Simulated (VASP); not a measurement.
# Na (P6_3/mmc) in VASP: relaxation of cell and atoms with LDA

Aim: the relaxation of cell and atoms of Na with LDA.

Everything below comes from runs of VASP 6.6.1. Logs are shortened: lines on timing, memory, paths and dates and some standing lists are left out, and cuts for length are marked.

## 1. The cell of the first run

It takes space group P6_3/mmc (No. 194, hexagonal). Conventional cell: a = 3.810 Å, b = 3.810 Å, c = 6.222 Å, α = 90.00°, β = 90.00°, γ = 120.00°. Na (site symmetry -6m2) has 12 Na at 3.81 Å within 5.0 Å.

This isn't the form of Na at room conditions, which is bcc.

## 2. Relaxation of cell and atoms, LDA

Input file INCAR:

```
PREC = Accurate
ENCUT = 500
EDIFF = 1E-7
ISMEAR = -1
SIGMA = 0.05
LREAL = F
LASPH = T
NELM = 120
ALGO = Normal
ISIF = 3
LWAVE = F
LCHARG = F
GGA = CA
IBRION = 2
NSW = 80
EDIFFG = -0.03
GGA_COMPAT = F
NELMIN = 4
```

Input file KPOINTS:

```
regular mesh
0
Gamma
  8 8 4
```

Input file POSCAR:

```
Na
1.0
    3.8100000000      0.0000000000      0.0000000000
   -1.9050000000      3.2995567884      0.0000000000
    0.0000000000      0.0000000000      6.2217300000
Na
2
Direct
    0.3333333333      0.6666666667      0.2500000000
    0.6666666667      0.3333333333      0.7500000000
```

Potentials or basis: VASP PAW LDA potentials, release 64 (Na_pv).

On the command line:

```console
$ cat potpaw_LDA.64/Na_pv/POTCAR > POTCAR
$ mpirun -np 1 vasp_std > vasp.out
```

OUTCAR:

```text
PREC = Accurate
   ENCUT = 500
   EDIFF = 1E-7
   ISMEAR = -1
   LREAL = F
   LASPH = T
   NELM = 120
   ISIF = 3
   GGA = CA
   IBRION = 2
   NSW = 80
   EDIFFG = -0.03
   NELMIN = 4

 ion  position               nearest neighbor table
   1  0.333  0.667  0.250-
   2  0.667  0.333  0.750-

  LATTYP: Found a hexagonal cell.
 ALAT       =     3.8100000000
 C/A-ratio  =     1.6330000000

  Lattice vectors:

 A1 = (   3.8100000000,   0.0000000000,   0.0000000000)
 A2 = (  -1.9050000000,   3.2995567884,   0.0000000000)
 A3 = (   0.0000000000,   0.0000000000,   6.2217300000)

Analysis of symmetry for initial positions (statically):
=====================================================================
 Subroutine PRICEL returns:
 Original cell was already a primitive cell.

 Routine SETGRP: Setting up the symmetry group for a
 hexagonal supercell.

 Subroutine GETGRP returns: Found 24 space group operations
 (whereof 12 operations were pure point group operations)
 out of a pool of 24 trial point group operations.

The static configuration has the point symmetry D_3d.
 The point group associated with its full space group is D_6h.

Analysis of symmetry for dynamics (positions and initial velocities):
=====================================================================
 Subroutine PRICEL returns:
 Original cell was already a primitive cell.

 Routine SETGRP: Setting up the symmetry group for a
 hexagonal supercell.

 Subroutine GETGRP returns: Found 24 space group operations
 (whereof 12 operations were pure point group operations)
 out of a pool of 24 trial point group operations.

The dynamic configuration has the point symmetry D_3d.
 The point group associated with its full space group is D_6h.

 Subroutine INISYM returns: Found 24 space group operations
 (whereof 12 operations are pure point group operations),
 and found     1 'primitive' translations

----------------------------------------------------------------------------------------

                                     Primitive cell

  volume of cell :      78.2153

  direct lattice vectors                    reciprocal lattice vectors
     3.810000000  0.000000000  0.000000000     0.262467192  0.151535504  0.000000000
    -1.905000000  3.299556788  0.000000000     0.000000000  0.303071007  0.000000000
     0.000000000  0.000000000  6.221730000     0.000000000  0.000000000  0.160727000

  length of vectors
     3.810000000  3.810000000  6.221730000     0.303071007  0.303071007  0.160727000

  position of ions in fractional coordinates (direct lattice)
     0.333333333  0.666666667  0.250000000
     0.666666667  0.333333333  0.750000000

  ion indices of the primitive-cell ions
   primitive index   ion index
                 1           1
                 2           2

----------------------------------------------------------------------------------------

 KPOINTS: regular mesh

Automatic generation of k-mesh.
 Grid dimensions read from file:
 generate k-points for:    8    8    4

 Generating k-lattice:

  Cartesian coordinates                     Fractional coordinates (reciprocal lattice)
     0.032808399  0.018941938  0.000000000     0.125000000 -0.000000000  0.000000000
     0.000000000  0.037883876  0.000000000     0.000000000  0.125000000  0.000000000
     0.000000000  0.000000000  0.040181750     0.000000000  0.000000000  0.250000000

  Length of vectors
     0.037883876  0.037883876  0.040181750

  Shift w.r.t. Gamma in fractional coordinates (k-lattice)
     0.000000000  0.000000000  0.000000000

 Subroutine IBZKPT returns following result:
 ===========================================

 Found     30 irreducible k-points:

 Following reciprocal coordinates:
            Coordinates               Weight
  0.000000  0.000000  0.000000      1.000000
  0.125000  0.000000  0.000000      6.000000
  0.250000  0.000000  0.000000      6.000000
  0.375000  0.000000  0.000000      6.000000
  0.500000  0.000000  0.000000      3.000000
  0.125000  0.125000  0.000000      6.000000
[... 16 lines left out ...]
  0.250000  0.000000  0.500000      6.000000
  0.375000  0.000000  0.500000      6.000000
 [... further k-points ...]
   k-points           NKPTS =     30   k-points in BZ     NKDIM =     30   number of bands    NBANDS=     11
   number of dos      NEDOS =    301   number of ions     NIONS =      2
   total plane-waves  NPLWV =  37632
   dimension x,y,z NGX =    28 NGY =   28 NGZ =   48
   dimension x,y,z NGXF=    56 NGYF=   56 NGZF=   96
   ions per type =               2
   NGX,Y,Z   is equivalent  to a cutoff of  12.22, 12.22, 12.83 a.u.
   NGXF,Y,Z  is equivalent  to a cutoff of  24.44, 24.44, 25.65 a.u.
 SYSTEM =  unknown system
   PREC   = accura    normal or accurate (medium, high low for compatibility)
   ISTART =      0    job   : 0-new  1-cont  2-samecut
   ICHARG =      2    charge: 1-file 2-atom 10-const
   ISPIN  =      1    spin polarized calculation?
   LNONCOLLINEAR =      F non collinear calculations
   LSORBIT =      F    spin-orbit coupling
   LASPH  =      T    aspherical Exc in radial PAW
   ENCUT  =  500.0 eV  36.75 Ry    6.06 a.u.   6.95  6.95 11.34*2*pi/ulx,y,z
   NELM   =    120;   NELMIN=  4; NELMDL= -5     # of ELM steps
   EDIFF  = 0.1E-06   stopping-criterion for ELM
   LREAL  =      F    real-space projection
   EDIFFG = -.3E-01   stopping-criterion for IOM
   NSW    =     80    number of steps for IOM
   IBRION =      2    ionic relax: 0-MD 1-quasi-New 2-CG
   NFREE  =      1    steps in history (QN), initial steepest desc. (CG)
   ISIF   =      3    stress and relaxation
   ISYM   =      2    0-nonsym 1-usesym 2-fastsym
   POTIM  = 0.5000    time-step for ionic-motion
   TEBEG  =    0.0;   TEEND  =   0.0 temperature during run
   PSTRESS=    0.0 pullay stress
   NELECT =      14.0000    total number of electrons
   NUPDOWN=      -1.0000    fix difference up-down
   EMIN   =  10.00;   EMAX   =-10.00  energy-range for DOS
   EFERMI =   0.00;   METHOD = LEGACY
   ISMEAR =    -1;   SIGMA  =   0.05  broadening in eV -4-tet -1-fermi 0-gaus
   EFERMI_NEDOS =   21; number of points for ismear=-14 and -15
   IALGO  =     38    algorithm
   IMIX   =      4    mixing-type and parameters
     AMIX     =   0.40;   BMIX     =  1.00
     AMIX_MAG =   1.60;   BMIX_MAG =  1.00
  volume/ion in A,a.u.               =      39.11       263.91
  Fermi-wavevector in a.u.,A,eV,Ry     =   0.922614  1.743489 11.581517  0.851217
  Thomas-Fermi vector in A             =   2.048161
   LORBIT       =      0    0 simple, 1 ext, 2 COOP (PROOUT), +10 PAW based schemes
   GGA     = CA    functional components
   LHFCALC =     F    Hartree Fock is set to
   AEXX    =    0.0000 exact exchange contribution
   IVDW    =     0    specifies the selected vdW correction
   LEPSILON=     F    determine dielectric tensor
   LRPA    =     F    only Hartree local field effects (RPA)
 conjugate gradient relaxation of ions
 non-spin polarized calculation
  energy-cutoff  :      500.00
  volume of cell :       78.22
 maximum number of plane-waves:      2004
 NGX is ok and might be reduce to    28

--------------------------------------- Ionic step        1  -------------------------------------------

 number of electron      14.0000020 magnetization

 Free energy of the ion-electron system (eV)
  ---------------------------------------------------
  ext. energy  EPLUGINS =         0.00000000
  ---------------------------------------------------
  free energy    TOTEN  =        -2.87126149 eV

  energy without entropy =       -2.85918555  energy(sigma->0) =       -2.86522352

------------------------ aborting loop because EDIFF is reached ----------------------------------------

  FORCE on cell =-STRESS in cart. coord.  units (eV):
  Direction    XX          YY          ZZ          XY          YZ          ZX
  --------------------------------------------------------------------------------------
  -------------------------------------------------------------------------------------
  Total       -0.5367818     -0.5367818     -0.5325105      0.0000000     -0.0000000      0.0000000
  in kB      -10.9955418    -10.9955418    -10.9080467      0.0000000     -0.0000000      0.0000000
  external PRESSURE =     -10.9663768 kB  Pullay stress =       0.0000000 kB

 VOLUME and BASIS-vectors are now :
 -----------------------------------------------------------------------------
  energy-cutoff  :      500.00
  volume of cell :       78.22
      direct lattice vectors                 reciprocal lattice vectors
     3.810000000  0.000000000  0.000000000     0.262467192  0.151535504  0.000000000
    -1.905000000  3.299556788  0.000000000     0.000000000  0.303071007  0.000000000
     0.000000000  0.000000000  6.221730000     0.000000000  0.000000000  0.160727000

 POSITION                                       TOTAL-FORCE (eV/Angst)
 -----------------------------------------------------------------------------------
     -0.00000      2.19970      1.55543         0.000000      0.000000      0.000000
      1.90500      1.09985      4.66630        -0.000000      0.000000      0.000000
 -----------------------------------------------------------------------------------
    total drift:                               -0.000000      0.000000     -0.000000

  FREE ENERGIE OF THE ION-ELECTRON SYSTEM (eV)
  ---------------------------------------------------
  free  energy   TOTEN  =        -2.8712614894 eV

  energy  without entropy=       -2.8591855458  energy(sigma->0) =       -2.86522352

--------------------------------------- Ionic step        2  -------------------------------------------

 number of electron      14.0000008 magnetization

 E-fermi :  -0.0005     XC(G=0):  -6.6869

 val. band max:       -0.1265043183   @ k =   0.3750   0.0000   0.5000
 cond. band min:       0.0085031914   @ k =   0.3750   0.1250   0.2500
 fundamental gap:      0.1350075097
 Fermi energy:        -0.0005210185

 k-point     1 :       0.0000    0.0000    0.0000
  band No.  band energies     occupation
      1     -24.8645      2.00000
      2     -24.8356      2.00000
      3     -24.8356      2.00000
      4     -24.8309      2.00000
      5     -24.8309      2.00000
      6     -24.8306      2.00000
      7      -3.1328      2.00000
      8       0.6996      0.00000
      9       1.0186      0.00000
     10       9.9884      0.00000
     11       9.9884      0.00000

 k-point     2 :       0.1250    0.0000    0.0000
  band No.  band energies     occupation
      1     -24.8628      2.00000
      2     -24.8394      2.00000
      3     -24.8368      2.00000
      4     -24.8347      2.00000
      5     -24.8315      2.00000
      6     -24.8313      2.00000
      7      -2.9041      2.00000
      8       0.9026      0.00000
      9       1.2422      0.00000
     10       7.3843      0.00000
     11       8.8104      0.00000
[... 330 lines left out ...]
 POSITION                                       TOTAL-FORCE (eV/Angst)
 -----------------------------------------------------------------------------------
     -0.00000      2.17122      1.53545        -0.000000      0.000000      0.000000
      1.88033      1.08561      4.60636         0.000000     -0.000000      0.000000
 -----------------------------------------------------------------------------------
    total drift:                               -0.000000      0.000000     -0.000000

  FREE ENERGIE OF THE ION-ELECTRON SYSTEM (eV)
  ---------------------------------------------------
  free  energy   TOTEN  =        -2.8898587868 eV

  energy  without entropy=       -2.8779111047  energy(sigma->0) =       -2.88388495

--------------------------------------- Ionic step        3  -------------------------------------------

 number of electron      14.0000009 magnetization

 Free energy of the ion-electron system (eV)
  ---------------------------------------------------
  ext. energy  EPLUGINS =         0.00000000
  ---------------------------------------------------
  free energy    TOTEN  =        -2.91537229 eV

  energy without entropy =       -2.90377906  energy(sigma->0) =       -2.90957568

 E-fermi :   0.3279     XC(G=0):  -7.0160

 val. band max:        0.1940695939   @ k =   0.3750   0.0000   0.5000
 cond. band min:       0.3374246007   @ k =   0.2500   0.0000   0.2500
 fundamental gap:      0.1433550067
 Fermi energy:         0.3279377014

 k-point     1 :       0.0000    0.0000    0.0000
  band No.  band energies     occupation
      1     -24.4594      2.00000
      2     -24.4154      2.00000
      3     -24.4154      2.00000
      4     -24.4085      2.00000
      5     -24.4084      2.00000
      6     -24.4082      2.00000
      7      -3.0474      2.00000
      8       1.0420      0.00000
      9       1.4698      0.00000
     10      10.9728      0.00000
     11      10.9728      0.00000

 k-point     2 :       0.1250    0.0000    0.0000
  band No.  band energies     occupation
      1     -24.4568      2.00000
      2     -24.4211      2.00000
      3     -24.4172      2.00000
      4     -24.4143      2.00000
      5     -24.4094      2.00000
      6     -24.4092      2.00000
      7      -2.7993      2.00000
      8       1.2579      0.00000
      9       1.7100      0.00000
     10       8.2424      0.00000
     11       9.8059      0.00000
[... 330 lines left out ...]
 POSITION                                       TOTAL-FORCE (eV/Angst)
 -----------------------------------------------------------------------------------
     -0.00000      2.08924      1.47794        -0.000000     -0.000000      0.000000
      1.80933      1.04462      4.43383         0.000000      0.000000      0.000000
 -----------------------------------------------------------------------------------
    total drift:                               -0.000000      0.000000     -0.000000

  FREE ENERGIE OF THE ION-ELECTRON SYSTEM (eV)
  ---------------------------------------------------
  free  energy   TOTEN  =        -2.9153722906 eV

  energy  without entropy=       -2.9037790617  energy(sigma->0) =       -2.90957568

 reached required accuracy - stopping structural energy minimisation
```

It used 37 s of CPU time on 1 thread of Intel Xeon 8481C, with other jobs on the host.

Results:

- Free energy: -2.9154 eV
- Relaxed volume: 33.52 Å³/atom
- Relaxed cell: a = 3.619 Å, b = 3.619 Å, c = 5.912 Å, α = 90.00°, β = 90.00°, γ = 120.00°
- Space group after relaxing (to 0.1 Å): P6_3/mmc (No. 194)
- Energy gained by relaxing: 22.1 meV/atom
- Ionic steps: 3
- Pressure after relaxing: 0.0 GPa
- Band gap on the k mesh: zero (bands 7 and 8 overlap by 4.16 eV)

Step by step:
```tsv
step	energy change (eV)	largest force (eV/Å)	pressure (GPa)	volume (Å³)
1	0.0000	0.0000	-1.10	78.22
2	-0.0186	0.0000	-0.90	75.22
3	-0.0441	0.0000	-0.04	67.04
```

Final structure:
```
Na
1.0
     3.61867    0.00000    0.00000
    -1.80933    3.13386    0.00000
     0.00000    0.00000    5.91177
Na
2
Cartesian
  0.0000 2.0892 1.4779
  1.8093 1.0446 4.4338
```

The gap in the log of VASP goes by the Fermi energy; the results here count the filled bands.